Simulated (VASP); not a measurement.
# In8Ag5SbPb2 (P1) in VASP: single point with PBE

Aim: the single point of In8Ag5SbPb2 with PBE.

All numbers are computed with VASP 6.6.1; they aren't measurements. Logs are shortened: lines on timing, memory, paths and dates and some standing lists are left out, and cuts for length are marked.

## (1) The cell of the first run

The typed cell holds 16 atoms: a = 7.209 Å, b = 7.096 Å, c = 8.015 Å, α = 93.90°, β = 93.54°, γ = 92.08°.

## (2) Single point, PBE

File INCAR:

```
ALGO = Normal ; EDIFF = 1E-7
ENCUT = 520 ; GGA = PE
ISIF = 2 ; ISMEAR = 0
ISYM = 0 ; LASPH = True
LCHARG = True ; LELF = True
LREAL = Auto ; LVHAR = True
LWAVE = False ; NBANDS = 110
NELM = 80 ; PREC = Accurate
SIGMA = 0.1
```

File KPOINTS:

```
Automatic mesh
0
Gamma
  2 2 2
  0.5 0.5 0.5
```

File POSCAR:

```
In8Ag5SbPb2
1.0
    7.2037243498     -0.1342972915     -0.2365676083
   -0.1342972915      7.0895792081     -0.2585711014
   -0.2365676083     -0.2585711014      8.0072518837
Ag In Sb Pb
5 8 1 2
Direct
    0.0853903874      1.0380441455      0.9511687198
    0.9253586435      0.3814657221      0.0825779090
    0.5384095095      0.4036082210      1.0465618574
    0.4278417223      0.0995410113      0.5715448594
    0.2308404921      0.7693422105      0.7058195135
    1.0314465889      0.9888191831      0.4729090040
    0.2620993230      0.2385183019      0.2590445358
    0.6955455576      0.1901255906      0.3211758416
   -0.0045133189      0.5146095536      0.4639790707
    0.2301317038      0.3821074997      0.7967801409
    0.5114794071      0.6302185931      0.4934024098
    0.7353671137      0.7570569134      0.2045461309
    0.7962801147      0.2205649434      0.7392975277
    0.4984301344      0.9930718860      0.9244303947
    0.2218579634      0.6981442645      0.1487547565
    0.8263174205      0.6942843272      0.8132780197
```

Potentials or basis: VASP PAW PBE potentials, release 64 (Ag, In_d, Sb, Pb_d).

Run with:

```
$ cat potpaw_PBE.64/Ag/POTCAR potpaw_PBE.64/In_d/POTCAR potpaw_PBE.64/Sb/POTCAR potpaw_PBE.64/Pb_d/POTCAR > POTCAR
$ mpirun -np 1 vasp_std > vasp.out
```

OUTCAR:

```text
EDIFF = 1E-7
   ENCUT = 520
   GGA = PE
   ISIF = 2
   ISMEAR = 0
   ISYM = 0
   LASPH = True
   LREAL = Auto
   NELM = 80
   PREC = Accurate

 ion  position               nearest neighbor table
   1  0.085  0.038  0.951-   2 2.90   5 2.91   7 2.96  13 2.99  10 2.99  14 3.03  16 3.12  15 3.13

   2  0.925  0.381  0.083-   3 2.80   1 2.90   8 2.97   7 2.98  13 2.99  15 3.04   9 3.14  12 3.16
                            16 3.27  10 3.27
   3  0.538  0.404  0.047-   2 2.80  10 2.89   8 2.95   7 2.96  12 3.00  14 3.01  15 3.25  13 3.39
                            16 3.57
   4  0.428  0.100  0.572-   7 2.95   8 2.95  13 2.97   6 2.98   5 2.99  14 3.00  10 3.06  11 3.43

   5  0.231  0.769  0.706-   6 2.86  14 2.88  11 2.88  10 2.89   1 2.91   9 2.97   4 2.99  16 3.13
                            15 3.62
   6  0.031  0.989  0.473-   5 2.86   4 2.98   7 3.06   8 3.08  13 3.21  12 3.25   9 3.36  15 3.58
                             9 3.75  10 3.85  16 3.88
   7  0.262  0.239  0.259-   4 2.95   1 2.96   3 2.96   2 2.98   6 3.06   8 3.17   9 3.23  15 3.45
                            11 3.60  14 3.64  15 3.87  10 3.90
   8  0.696  0.190  0.321-   3 2.95   4 2.95   2 2.97   6 3.08   7 3.17  12 3.18   9 3.20  13 3.38
                            14 3.57  11 3.65
   9  0.995  0.515  0.464-   5 2.97   2 3.14   8 3.20   7 3.23  10 3.28  16 3.32  12 3.32   6 3.36
                            15 3.40  13 3.48  11 3.63   6 3.75  11 3.77
  10  0.230  0.382  0.797-   5 2.89   3 2.89   1 2.99   4 3.06   2 3.27   9 3.28  13 3.29  15 3.49
                            14 3.60  16 3.72  11 3.75   6 3.85   7 3.90
  11  0.511  0.630  0.493-   5 2.88  12 3.07  16 3.31   4 3.43  15 3.43   7 3.60   9 3.63   8 3.65
                            10 3.75   9 3.77
  12  0.735  0.757  0.205-   3 3.00  11 3.07   2 3.16   8 3.18  16 3.25   6 3.25  14 3.32   9 3.32
                            15 3.60  15 3.71
  13  0.796  0.221  0.739-   4 2.97   2 2.99   1 2.99  14 3.14   6 3.21  10 3.29  16 3.37   8 3.38
                             3 3.39   9 3.48  16 3.83
  14  0.498  0.993  0.924-   5 2.88   4 3.00   3 3.01   1 3.03  13 3.14  12 3.32  16 3.35  15 3.50
                             8 3.57  10 3.60   7 3.64
  15  0.222  0.698  0.149-   2 3.04   1 3.13   3 3.25   9 3.40  11 3.43   7 3.45  10 3.49  14 3.50
                             6 3.58  12 3.60   5 3.62  12 3.71  16 3.79   7 3.87
  16  0.826  0.694  0.813-   1 3.12   5 3.13  12 3.25   2 3.27  11 3.31   9 3.32  14 3.35  13 3.37
                             3 3.57  10 3.72  15 3.79  13 3.83   6 3.88

IMPORTANT INFORMATION: All symmetrisations will be switched off!
NOSYMM: (Re-)initialisation of all symmetry stuff for point group C_1.

----------------------------------------------------------------------------------------

                                     Primitive cell

  volume of cell :     407.9021

  direct lattice vectors                    reciprocal lattice vectors
     7.203724350 -0.134297291 -0.236567608     0.139006848  0.002786261  0.004196816
    -0.134297291  7.089579208 -0.258571101     0.002786261  0.141274264  0.004644363
    -0.236567608 -0.258571101  8.007251884     0.004196816  0.004644363  0.125160760

  length of vectors
     7.208858752  7.095563975  8.014917715     0.139098096  0.141378043  0.125317194

  position of ions in fractional coordinates (direct lattice)
     0.085390387  0.038044146  0.951168720
     0.925358643  0.381465722  0.082577909
     0.538409509  0.403608221  0.046561857
     0.427841722  0.099541011  0.571544859
     0.230840492  0.769342210  0.705819514
     0.031446589  0.988819183  0.472909004
[... 8 lines left out ...]
     0.221857963  0.698144265  0.148754756
     0.826317420  0.694284327  0.813278020

  ion indices of the primitive-cell ions
   primitive index   ion index
                 1           1
                 2           2
                 3           3
                 4           4
                 5           5
                 6           6
[... 8 lines left out ...]
                15          15
                16          16

----------------------------------------------------------------------------------------

 KPOINTS: Automatic mesh

Automatic generation of k-mesh.
 Grid dimensions read from file:
 generate k-points for:    2    2    2

 Generating k-lattice:

  Cartesian coordinates                     Fractional coordinates (reciprocal lattice)
     0.069503424  0.001393131  0.002098408     0.500000000 -0.000000000 -0.000000000
     0.001393131  0.070637132  0.002322181     0.000000000  0.500000000  0.000000000
     0.002098408  0.002322181  0.062580380     0.000000000  0.000000000  0.500000000

  Length of vectors
     0.069549048  0.070689022  0.062658597

  Shift w.r.t. Gamma in fractional coordinates (k-lattice)
     0.500000000  0.500000000  0.500000000

 Subroutine IBZKPT returns following result:
 ===========================================

 Found      4 irreducible k-points:

 Following reciprocal coordinates:
            Coordinates               Weight
  0.250000  0.250000  0.250000      2.000000
 -0.250000  0.250000  0.250000      2.000000
  0.250000 -0.250000  0.250000      2.000000
 -0.250000 -0.250000  0.250000      2.000000
   k-points           NKPTS =      4   k-points in BZ     NKDIM =      4   number of bands    NBANDS=    110
   number of dos      NEDOS =    301   number of ions     NIONS =     16
   total plane-waves  NPLWV = 174960
   dimension x,y,z NGX =    54 NGY =   54 NGZ =   60
   dimension x,y,z NGXF=   108 NGYF=  108 NGZF=  120
   ions per type =               5   8   1   2
   NGX,Y,Z   is equivalent  to a cutoff of  12.45, 12.65, 12.45 a.u.
   NGXF,Y,Z  is equivalent  to a cutoff of  24.91, 25.30, 24.89 a.u.
 SYSTEM =  unknown system
   PREC   = accura    normal or accurate (medium, high low for compatibility)
   ISTART =      0    job   : 0-new  1-cont  2-samecut
   ICHARG =      2    charge: 1-file 2-atom 10-const
   ISPIN  =      1    spin polarized calculation?
   LNONCOLLINEAR =      F non collinear calculations
   LSORBIT =      F    spin-orbit coupling
   LASPH  =      T    aspherical Exc in radial PAW
   ENCUT  =  520.0 eV  38.22 Ry    6.18 a.u.  13.40 13.19 14.90*2*pi/ulx,y,z
   NELM   =     80;   NELMIN=  2; NELMDL= -5     # of ELM steps
   EDIFF  = 0.1E-06   stopping-criterion for ELM
   LREAL  =      T    real-space projection
   EDIFFG = 0.1E-05   stopping-criterion for IOM
   NSW    =      0    number of steps for IOM
   IBRION =     -1    ionic relax: 0-MD 1-quasi-New 2-CG
   NFREE  =      0    steps in history (QN), initial steepest desc. (CG)
   ISIF   =      2    stress and relaxation
   ISYM   =      0    0-nonsym 1-usesym 2-fastsym
   POTIM  = 0.5000    time-step for ionic-motion
   TEBEG  =    0.0;   TEEND  =   0.0 temperature during run
   PSTRESS=    0.0 pullay stress
   NELECT =     192.0000    total number of electrons
   NUPDOWN=      -1.0000    fix difference up-down
   EMIN   =  10.00;   EMAX   =-10.00  energy-range for DOS
   EFERMI =   0.00;   METHOD = LEGACY
   ISMEAR =     0;   SIGMA  =   0.10  broadening in eV -4-tet -1-fermi 0-gaus
   EFERMI_NEDOS =   21; number of points for ismear=-14 and -15
   IALGO  =     38    algorithm
   IMIX   =      4    mixing-type and parameters
     AMIX     =   0.40;   BMIX     =  1.00
     AMIX_MAG =   1.60;   BMIX_MAG =  1.00
  volume/ion in A,a.u.               =      25.49       172.04
  Fermi-wavevector in a.u.,A,eV,Ry     =   1.273474  2.406516 22.065042  1.621735
  Thomas-Fermi vector in A             =   2.406295
   LORBIT       =      0    0 simple, 1 ext, 2 COOP (PROOUT), +10 PAW based schemes
   GGA     = PE    functional components
   LHFCALC =     F    Hartree Fock is set to
   AEXX    =    0.0000 exact exchange contribution
   IVDW    =     0    specifies the selected vdW correction
   LEPSILON=     F    determine dielectric tensor
   LRPA    =     F    only Hartree local field effects (RPA)
 non-spin polarized calculation
 Gauss-broadening in eV      SIGMA  =   0.10
  energy-cutoff  :      520.00
  volume of cell :      407.90
 maximum number of plane-waves:     10990
 NGX is ok and might be reduce to    54

 number of electron     191.9999998 magnetization

 Free energy of the ion-electron system (eV)
  ---------------------------------------------------
  ext. energy  EPLUGINS =         0.00000000
  ---------------------------------------------------
  free energy    TOTEN  =       -45.16164285 eV

  energy without entropy =      -45.14308951  energy(sigma->0) =      -45.15236618

 E-fermi :   7.1143     XC(G=0): -10.3137

 val. band max:        7.0425555795   @ k =   0.2500  -0.2500   0.2500
 cond. band min:       7.1993546324   @ k =  -0.2500  -0.2500   0.2500
 fundamental gap:      0.1567990529
 Fermi energy:         7.1142944069

 k-point     1 :       0.2500    0.2500    0.2500
  band No.  band energies     occupation
      1      -9.9250      2.00000
      2      -9.9216      2.00000
      3      -9.9144      2.00000
      4      -9.9075      2.00000
      5      -9.9022      2.00000
      6      -9.8855      2.00000
[... 100 lines left out ...]
    107       9.8287      0.00000
    108      10.0440      0.00000

 k-point     2 :      -0.2500    0.2500    0.2500
  band No.  band energies     occupation
      1      -9.9257      2.00000
      2      -9.9215      2.00000
      3      -9.9158      2.00000
      4      -9.9076      2.00000
      5      -9.9020      2.00000
      6      -9.8856      2.00000
[... 100 lines left out ...]
    107       9.5186      0.00000
    108       9.8703      0.00000

 k-point     3 :       0.2500   -0.2500    0.2500
  band No.  band energies     occupation
      1      -9.9250      2.00000
      2      -9.9216      2.00000
      3      -9.9144      2.00000
      4      -9.9075      2.00000
      5      -9.9022      2.00000
      6      -9.8855      2.00000
[... 100 lines left out ...]
    107       9.6512      0.00000
    108       9.8770      0.00000

 k-point     4 :      -0.2500   -0.2500    0.2500
  band No.  band energies     occupation
      1      -9.9257      2.00000
      2      -9.9215      2.00000
      3      -9.9157      2.00000
      4      -9.9077      2.00000
      5      -9.9020      2.00000
      6      -9.8855      2.00000
[... 100 lines left out ...]
    107       9.8219      0.00000
    108       9.9609      0.00000
 [bands above 108 left out]

------------------------ aborting loop because EDIFF is reached ----------------------------------------

  FORCE on cell =-STRESS in cart. coord.  units (eV):
  Direction    XX          YY          ZZ          XY          YZ          ZX
  --------------------------------------------------------------------------------------
  -------------------------------------------------------------------------------------
  Total       -0.1096704     -0.1716944     -0.0302251      0.0380406      0.0344472     -0.0038463
  in kB       -0.4307685     -0.6743892     -0.1187197      0.1494177      0.1353034     -0.0151078
  external PRESSURE =      -0.4079591 kB  Pullay stress =       0.0000000 kB

 VOLUME and BASIS-vectors are now :
 -----------------------------------------------------------------------------
  energy-cutoff  :      520.00
  volume of cell :      407.90
      direct lattice vectors                 reciprocal lattice vectors
     7.203724350 -0.134297291 -0.236567608     0.139006848  0.002786261  0.004196816
    -0.134297291  7.089579208 -0.258571101     0.002786261  0.141274264  0.004644363
    -0.236567608 -0.258571101  8.007251884     0.004196816  0.004644363  0.125160760

 POSITION                                       TOTAL-FORCE (eV/Angst)
 -----------------------------------------------------------------------------------
      0.38500      0.01230      7.58621         0.008291     -0.004861     -0.001705
      6.59526      2.55881      0.34368         0.004236     -0.007289     -0.018809
      3.81334      2.77707      0.14110        -0.003006      0.007789     -0.005880
      2.93348      0.50046      4.44955         0.008528      0.017748      0.000232
      1.39262      5.24081      5.39814         0.019910     -0.007719      0.009395
     -0.01814      6.88381      3.52358        -0.013310      0.012969     -0.004910
[... 8 lines left out ...]
      1.46925      4.88129      0.95811        -0.002443      0.022577      0.009368
      5.66693      4.60092      6.13712        -0.014234     -0.000320      0.002745
 -----------------------------------------------------------------------------------
    total drift:                               -0.037252      0.003845      0.011678

  FREE ENERGIE OF THE ION-ELECTRON SYSTEM (eV)
  ---------------------------------------------------
  free  energy   TOTEN  =       -45.1616428508 eV

  energy  without entropy=      -45.1430895086  energy(sigma->0) =      -45.15236618
```

Wall time 5.6 min (1 thread of Intel Xeon Platinum 8259CL at 2.50GHz (Skylake/Cascade Lake), shared host); peak memory 0.48 GiB.

Results:

- Free energy: -45.1616 eV
- Pressure: 0.0 GPa
- Largest force: 0.034 eV/Å
- Band gap on the k mesh: 0.16 eV (least direct gap 0.27 eV)

Forces on the atoms (eV/Å):
```
Ag   0.008 -0.005 -0.002
Ag   0.004 -0.007 -0.019
Ag  -0.003  0.008 -0.006
Ag   0.009  0.018  0.000
Ag   0.020 -0.008  0.009
In  -0.013  0.013 -0.005
In   0.007 -0.007  0.033
In  -0.011  0.007  0.014
In   0.013 -0.013 -0.005
In   0.010  0.012 -0.024
In  -0.007 -0.019  0.000
In  -0.001 -0.019  0.013
In  -0.008  0.003 -0.002
Sb  -0.011 -0.005 -0.019
Pb  -0.002  0.023  0.009
Pb  -0.014  0.000  0.003
```

Caveat: spin-orbit coupling is left out, which moves the levels of the heavy elements; a shifted mesh leaves out Γ, where band edges can lie. A k mesh can miss the band edges.
